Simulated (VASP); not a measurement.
Write the native input for VASP 6.6.1 that does the following.

```
Task                   : single point
Functional             : PBE
Potentials or basis    : VASP PAW PBE potentials, release 64 (In_d, Si, S)
Cutoff                 : 500 eV
k mesh                 : 3 × 3 × 2
Occupations            : gaussian, width 0.15 eV
Spin                   : no spin polarisation
Dipole correction      : no
Further INCAR settings : ALGO = Normal; EDIFF = 1e-06; NBANDS = 40
```

The structure of In2SiS5 lies in POSCAR:

```
In2SiS5
1.0
    4.5097411306     -0.0000000026      0.0000000000
   -2.2548705630      3.9055503849      0.0000000000
    0.0000000000      0.0000000000     10.8979725863
In Si S
2 1 5
Direct
    0.0000000000      0.0000000000      0.7585109921
    0.0000000000      0.0000000000      0.2414890079
    0.0000000000      0.0000000000      0.5000000000
    0.3333333333      0.6666666667      0.5000000000
    0.6666666667      0.3333333333      0.5000000000
    0.0000000000      0.0000000000      0.0000000000
    0.3333333333      0.6666666667      0.0000000000
    0.6666666667      0.3333333333      0.0000000000
```

The cell was generated, and may not be a known phase.

The input as run:

INCAR

```
ALGO = Normal
EDIFF = 1E-6
ENCUT = 500
GGA = PE
GGA_COMPAT = False
ISIF = 2
ISMEAR = 0
LASPH = True
LCHARG = False
LREAL = False
LWAVE = False
NBANDS = 40
NELM = 120
PREC = Accurate
SIGMA = 0.15
```

KPOINTS

```
k-points
0
Gamma
  3 3 2
```

Potentials or basis: VASP PAW PBE potentials, release 64 (In_d, Si, S).

The run is started by

```bash
$ cat potpaw_PBE.64/In_d/POTCAR potpaw_PBE.64/Si/POTCAR potpaw_PBE.64/S/POTCAR > POTCAR
$ mpirun -np 1 vasp_std > vasp.out
```

It gave:

The pressure is -0.1 GPa and the largest force is 0.085 eV/Å. The band gap on the k mesh is zero (bands 30 and 31 overlap by 1.07 eV).

Caveat: the k points lie up to 0.54 Å⁻¹ apart, too coarse for converged energies and pressures of a metal; spin-orbit coupling is left out, which moves the levels of the heavy elements.

Run time: 2.2 min on 1 thread of Intel Xeon 8481C, with other jobs on the host, peak memory 0.31 GiB.
